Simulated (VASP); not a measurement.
Crystal: Cu2O.

```
Cu O
1.0
     4.26000    0.00000    0.00000
     0.00000    4.26000    0.00000
     0.00000    0.00000    4.26000
Cu O
4 2
Direct
  0.25000 0.25000 0.25000
  0.25000 0.75000 0.75000
  0.75000 0.75000 0.25000
  0.75000 0.25000 0.75000
  0.00000 0.00000 0.00000
  0.50000 0.50000 0.50000
```

* Program: VASP 6.6.1
* Task: relaxation of cell and atoms
* Functional: PBE
* Potentials or basis: VASP PAW PBE potentials, release 64 (Cu, O)
* Cutoff: 600 eV
* k mesh: 8 × 8 × 8
* Occupations: gaussian, width 0.02 eV
* Spin: no spin polarisation

At the start: pressure 3.9 GPa; volume 12.88 Å³/atom.

Problem. How do energy, volume and symmetry change on relaxing?

Solution. Over 3 steps the energy falls by 5.2 meV/atom and the volume is 13.32 Å³/atom (+3.4 %); space group Pn-3m (No. 224, to 0.1 Å) before and after.

Step by step:
| step | energy change (eV) | largest force (eV/Å) | pressure (GPa) | volume (Å³) |
| --- | --- | --- | --- | --- |
| 1 | 0.0000 | 0.0000 | 3.95 | 77.31 |
| 2 | -0.0271 | 0.0000 | -1.33 | 80.92 |
| 3 | -0.0312 | 0.0000 | 0.00 | 79.92 |

Final structure:
```yaml
crystal:
  lattice:
    - [4.30742, 0.00000, 0.00000]
    - [0.00000, 4.30742, 0.00000]
    - [0.00000, 0.00000, 4.30742]
  atoms:
    - { symbol: Cu, position: [0.25000, 0.25000, 0.25000] }
    - { symbol: Cu, position: [0.25000, 0.75000, 0.75000] }
    - { symbol: Cu, position: [0.75000, 0.75000, 0.25000] }
    - { symbol: Cu, position: [0.75000, 0.25000, 0.75000] }
    - { symbol: O, position: [0.00000, 0.00000, 0.00000] }
    - { symbol: O, position: [0.50000, 0.50000, 0.50000] }
```

The PBE cell relaxation behind this (6 atoms in its input) took 6.3 min of wall time on one MPI rank of virtual AMD Turin. Launch command: `mpirun -np 1 vasp_std > vasp.out`. The host was shared with other jobs.
